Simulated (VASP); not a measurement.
# Hf3C2 (P4_2/mnm) in VASP: single point with PBE

Aim: the single point of Hf3C2 with PBE.

All numbers are computed with VASP 6.6.1; they aren't measurements. Logs are shortened: lines on timing, memory, paths and dates and some standing lists are left out, and cuts for length are marked.

## Step 1: The cell of the first run

The structure is tetragonal, space group P4_2/mnm (No. 136). The conventional cell has a = 5.313 Å, b = 5.313 Å, c = 5.558 Å, α = 90.00°, β = 90.00°, γ = 90.00°. Hf (site symmetry m2m) has 4 C at 2.41 Å and 4 Hf at 2.46 to 3.07 Å within 3.2 Å. Within 3.2 Å of Hf (site symmetry mmm) lie 6 Hf at 2.46 to 3.07 Å and 8 C at 3.00 Å. C (site symmetry -4) has 8 Hf at 2.41 to 3.00 Å and 2 C at 2.78 Å within 3.2 Å.

The cell was generated, and may not be a known phase.

## Step 2: Single point, PBE

File INCAR:

```
SYSTEM = Hf3C2
PREC     = Accurate       ! precision mode
ENCUT    = 600            ! plane-wave cutoff, eV
EDIFF    = 1E-6           ! SCF threshold, eV
ISMEAR   = 0              ! smearing method
SIGMA    = 0.2            ! smearing width, eV
LREAL    = .False.        ! projectors in reciprocal space
LASPH    = .True.         ! aspherical terms in the spheres
NELM     = 120            ! most SCF steps
ALGO     = Normal         ! electronic algorithm
ISIF     = 2              ! what is computed and relaxed
LWAVE    = .False.        ! write WAVECAR
LCHARG   = .False.        ! write CHGCAR
GGA      = PE             ! functional
NBANDS   = 49             ! bands
GGA_COMPAT= .False.
```

File KPOINTS:

```
Automatic mesh
0
Gamma
  3 3 3
  0 0 0
```

File POSCAR:

```
Hf3C2
1.0
    5.3134896254      0.0000000000      0.0000000000
    0.0000000000      5.3134896254      0.0000000000
    0.0000000000      0.0000000000      5.5576518505
Hf C
6 4
Direct
    0.3275460950      0.6724539050      0.0000000000
    0.6724539050      0.3275460950      0.0000000000
    0.8275460950      0.8275460950      0.5000000000
    0.1724539050      0.1724539050      0.5000000000
    0.0000000000      0.0000000000      0.0000000000
    0.5000000000      0.5000000000      0.5000000000
    0.0000000000      0.5000000000      0.2500000000
    0.0000000000      0.5000000000      0.7500000000
    0.5000000000      0.0000000000      0.2500000000
    0.5000000000      0.0000000000      0.7500000000
```

Potentials or basis: VASP PAW PBE potentials, release 64 (Hf_pv, C).

On the command line:

```
$ cat potpaw_PBE.64/Hf_pv/POTCAR potpaw_PBE.64/C/POTCAR > POTCAR
$ mpirun -np 1 vasp_std > vasp.out
```

OUTCAR:

```text
SYSTEM = Hf3C2
   PREC = Accurate
   ENCUT = 600
   EDIFF = 1E-6
   ISMEAR = 0
   LREAL = .False.
   LASPH = .True.
   NELM = 120
   ISIF = 2
   GGA = PE

 ion  position               nearest neighbor table
   1  0.328  0.672  0.000-   7 2.41   8 2.41   9 2.41  10 2.41   5 2.46   2 2.59   6 3.07   6 3.07

   2  0.672  0.328  0.000-   7 2.41   8 2.41   9 2.41  10 2.41   5 2.46   1 2.59   6 3.07   6 3.07

   3  0.828  0.828  0.500-   7 2.41   8 2.41   9 2.41  10 2.41   6 2.46   4 2.59   5 3.07   5 3.07

   4  0.172  0.172  0.500-   7 2.41   8 2.41   9 2.41  10 2.41   6 2.46   3 2.59   5 3.07   5 3.07

   5  0.000  0.000  0.000-   1 2.46   2 2.46   3 3.07   4 3.07   3 3.07   4 3.07
   6  0.500  0.500  0.500-   3 2.46   4 2.46   1 3.07   2 3.07   1 3.07   2 3.07
   7  0.000  0.500  0.250-   1 2.41   2 2.41   3 2.41   4 2.41
   8  0.000  0.500  0.750-   1 2.41   2 2.41   3 2.41   4 2.41
   9  0.500  0.000  0.250-   1 2.41   2 2.41   3 2.41   4 2.41
  10  0.500  0.000  0.750-   1 2.41   2 2.41   3 2.41   4 2.41

  LATTYP: Found a simple tetragonal cell.
 ALAT       =     5.3134896254
 C/A-ratio  =     1.0459513883

  Lattice vectors:

 A1 = (   5.3134896254,   0.0000000000,   0.0000000000)
 A2 = (   0.0000000000,   5.3134896254,   0.0000000000)
 A3 = (   0.0000000000,   0.0000000000,   5.5576518505)

Analysis of symmetry for initial positions (statically):
=====================================================================
 Subroutine PRICEL returns:
 Original cell was already a primitive cell.

 Routine SETGRP: Setting up the symmetry group for a
 simple tetragonal supercell.

 Subroutine GETGRP returns: Found 16 space group operations
 (whereof  8 operations were pure point group operations)
 out of a pool of 16 trial point group operations.

The static configuration has the point symmetry D_2h.
 The point group associated with its full space group is D_4h.

Analysis of symmetry for dynamics (positions and initial velocities):
=====================================================================
 Subroutine PRICEL returns:
 Original cell was already a primitive cell.

 Routine SETGRP: Setting up the symmetry group for a
 simple tetragonal supercell.

 Subroutine GETGRP returns: Found 16 space group operations
 (whereof  8 operations were pure point group operations)
 out of a pool of 16 trial point group operations.

The dynamic configuration has the point symmetry D_2h.
 The point group associated with its full space group is D_4h.

[... 104 lines left out ...]
   TEBEG  =    0.0;   TEEND  =   0.0 temperature during run
   PSTRESS=    0.0 pullay stress
   NELECT =      76.0000    total number of electrons
   NUPDOWN=      -1.0000    fix difference up-down
   EMIN   =  10.00;   EMAX   =-10.00  energy-range for DOS
   EFERMI =   0.00;   METHOD = LEGACY
   ISMEAR =     0;   SIGMA  =   0.20  broadening in eV -4-tet -1-fermi 0-gaus
   EFERMI_NEDOS =   21; number of points for ismear=-14 and -15
   IALGO  =     38    algorithm
   IMIX   =      4    mixing-type and parameters
     AMIX     =   0.40;   BMIX     =  1.00
     AMIX_MAG =   1.60;   BMIX_MAG =  1.00
  volume/ion in A,a.u.               =      15.69       105.89
  Fermi-wavevector in a.u.,A,eV,Ry     =   1.285669  2.429561 22.489664  1.652944
  Thomas-Fermi vector in A             =   2.417789
   LORBIT       =      0    0 simple, 1 ext, 2 COOP (PROOUT), +10 PAW based schemes
   GGA     = PE    functional components
   LHFCALC =     F    Hartree Fock is set to
   AEXX    =    0.0000 exact exchange contribution
   IVDW    =     0    specifies the selected vdW correction
   LEPSILON=     F    determine dielectric tensor
   LRPA    =     F    only Hartree local field effects (RPA)
 non-spin polarized calculation
 Gauss-broadening in eV      SIGMA  =   0.20
  energy-cutoff  :      600.00
  volume of cell :      156.91
 maximum number of plane-waves:      5244
 NGX is ok and might be reduce to    42

 number of electron      76.0000008 magnetization

 Free energy of the ion-electron system (eV)
  ---------------------------------------------------
  ext. energy  EPLUGINS =         0.00000000
  ---------------------------------------------------
  free energy    TOTEN  =       -86.94721787 eV

  energy without entropy =      -86.85018922  energy(sigma->0) =      -86.89870355

 E-fermi :   5.5097     XC(G=0): -11.5365

 val. band max:        5.3986484679   @ k =   0.3333   0.0000   0.0000
 cond. band min:       5.5142733272   @ k =   0.3333   0.3333   0.0000
 fundamental gap:      0.1156248593
 Fermi energy:         5.5097303127

 k-point     1 :       0.0000    0.0000    0.0000
  band No.  band energies     occupation
      1     -26.5920      2.00000
      2     -26.5920      2.00000
      3     -25.8165      2.00000
      4     -25.8165      2.00000
      5     -25.8103      2.00000
      6     -25.8038      2.00000
[... 301 lines left out ...]
     48       7.5689      0.00000
     49       7.9315      0.00000

------------------------ aborting loop because EDIFF is reached ----------------------------------------

  FORCE on cell =-STRESS in cart. coord.  units (eV):
  Direction    XX          YY          ZZ          XY          YZ          ZX
  --------------------------------------------------------------------------------------
  -------------------------------------------------------------------------------------
  Total       -1.1444872     -1.1444872     -0.2167711      0.0000000      0.0000000      0.0000000
  in kB      -11.6861242    -11.6861242     -2.2134056      0.0000000      0.0000000      0.0000000
  external PRESSURE =      -8.5285513 kB  Pullay stress =       0.0000000 kB

 VOLUME and BASIS-vectors are now :
 -----------------------------------------------------------------------------
  energy-cutoff  :      600.00
  volume of cell :      156.91
      direct lattice vectors                 reciprocal lattice vectors
     5.313489625  0.000000000  0.000000000     0.188200236  0.000000000  0.000000000
     0.000000000  5.313489625  0.000000000     0.000000000  0.188200236  0.000000000
     0.000000000  0.000000000  5.557651851     0.000000000  0.000000000  0.179932106

 POSITION                                       TOTAL-FORCE (eV/Angst)
 -----------------------------------------------------------------------------------
      1.74041      3.57308      0.00000        -0.075202      0.075202      0.000000
      3.57308      1.74041      0.00000         0.075202     -0.075202     -0.000000
      4.39716      4.39716      2.77883        -0.075202     -0.075202     -0.000000
      0.91633      0.91633      2.77883         0.075202      0.075202      0.000000
      0.00000      0.00000      0.00000        -0.000000      0.000000     -0.000000
      2.65674      2.65674      2.77883        -0.000000      0.000000     -0.000000
      0.00000      2.65674      1.38941        -0.000000      0.000000      0.000000
      0.00000      2.65674      4.16824         0.000000      0.000000     -0.000000
      2.65674      0.00000      1.38941         0.000000      0.000000      0.000000
      2.65674      0.00000      4.16824        -0.000000      0.000000     -0.000000
 -----------------------------------------------------------------------------------
    total drift:                               -0.000000      0.000000     -0.000000

  FREE ENERGIE OF THE ION-ELECTRON SYSTEM (eV)
  ---------------------------------------------------
  free  energy   TOTEN  =       -86.9472178672 eV

  energy  without entropy=      -86.8501892243  energy(sigma->0) =      -86.89870355
```

OSZICAR:

```text
N       E                     dE             d eps       ncg     rms          rms(c)
DAV:   1     0.380487437368E+03    0.38049E+03   -0.44640E+04   588   0.167E+03
DAV:   2    -0.653433659784E+02   -0.44583E+03   -0.42836E+03   683   0.400E+02
DAV:   3    -0.953404142989E+02   -0.29997E+02   -0.29316E+02   792   0.669E+01
DAV:   4    -0.961118783845E+02   -0.77146E+00   -0.76128E+00   720   0.104E+01
DAV:   5    -0.961312768227E+02   -0.19398E-01   -0.19345E-01   760   0.155E+00    0.939E+01
DAV:   6    -0.894403799316E+02    0.66909E+01   -0.91146E+01   691   0.241E+01    0.693E+01
DAV:   7    -0.878871508142E+02    0.15532E+01   -0.22575E+01   741   0.143E+01    0.355E+01
DAV:   8    -0.869408642290E+02    0.94629E+00   -0.40314E+00   735   0.857E+00    0.379E+00
DAV:   9    -0.869550599692E+02   -0.14196E-01   -0.60413E-01   768   0.282E+00    0.390E+00
DAV:  10    -0.869498954717E+02    0.51645E-02   -0.14294E-02   759   0.524E-01    0.134E+00
DAV:  11    -0.869471986086E+02    0.26969E-02   -0.81393E-03   720   0.387E-01    0.455E-01
DAV:  12    -0.869472236206E+02   -0.25012E-04   -0.53614E-04   719   0.964E-02    0.121E-01
DAV:  13    -0.869472159210E+02    0.76996E-05   -0.28045E-05   816   0.253E-02    0.115E-01
DAV:  14    -0.869472194740E+02   -0.35530E-05   -0.15927E-05   750   0.160E-02    0.481E-02
DAV:  15    -0.869472184690E+02    0.10051E-05   -0.81980E-07   440   0.406E-03    0.227E-02
DAV:  16    -0.869472178672E+02    0.60170E-06   -0.61519E-07   432   0.325E-03
   1 F= -.86947218E+02 E0= -.86898704E+02  d E =-.970286E-01
```

stdout:

```text
POSCAR found type information on POSCAR HfC
 POSCAR found :  2 types and      10 ions
 scaLAPACK will be used
 LDA part: xc-table for (Slater+PW92), standard interpolation
 POSCAR, INCAR and KPOINTS ok, starting setup
 FFT: planning ... GRIDC
 FFT: planning ... GRID_SOFT
 FFT: planning ... GRID
 WAVECAR not read
 entering main loop
```

Run time: 92 s. Hardware: 1 thread of Intel Xeon 8481C, shared host; peak memory 0.29 GiB.

Results:

```yaml
Free_energy: -86.9472 eV
Pressure: -0.9 GPa
Largest_force: 0.106 eV/Å
Band_gap_on_the_k_mesh: zero (bands 38 and 39 overlap by 0.01 eV)
```

Forces on the atoms (eV/Å):
```
Hf  -0.075  0.075  0.000
Hf   0.075 -0.075  0.000
Hf  -0.075 -0.075  0.000
Hf   0.075  0.075  0.000
Hf   0.000  0.000  0.000
Hf   0.000  0.000  0.000
C    0.000  0.000  0.000
C    0.000  0.000  0.000
C    0.000  0.000  0.000
C    0.000  0.000  0.000
```

Stress tensor (GPa, compression positive):
```
-1.17  0.00  0.00
 0.00 -1.17  0.00
 0.00  0.00 -0.22
```

Levels at points of the mesh, in eV from the Fermi level:
| k point | band 36 | band 37 | band 38 | band 39 | band 40 | band 41 |
| --- | --- | --- | --- | --- | --- | --- |
| (0.00, 0.00, 0.00) | -1.58 | -1.29 | 0.07 | 0.64 | 0.72 | 0.89 |

Caveat: the k points lie up to 0.39 Å⁻¹ apart; spin-orbit coupling is left out, which moves the levels of the heavy elements.

The gap in the log of VASP goes by the Fermi energy; the results here count the filled bands.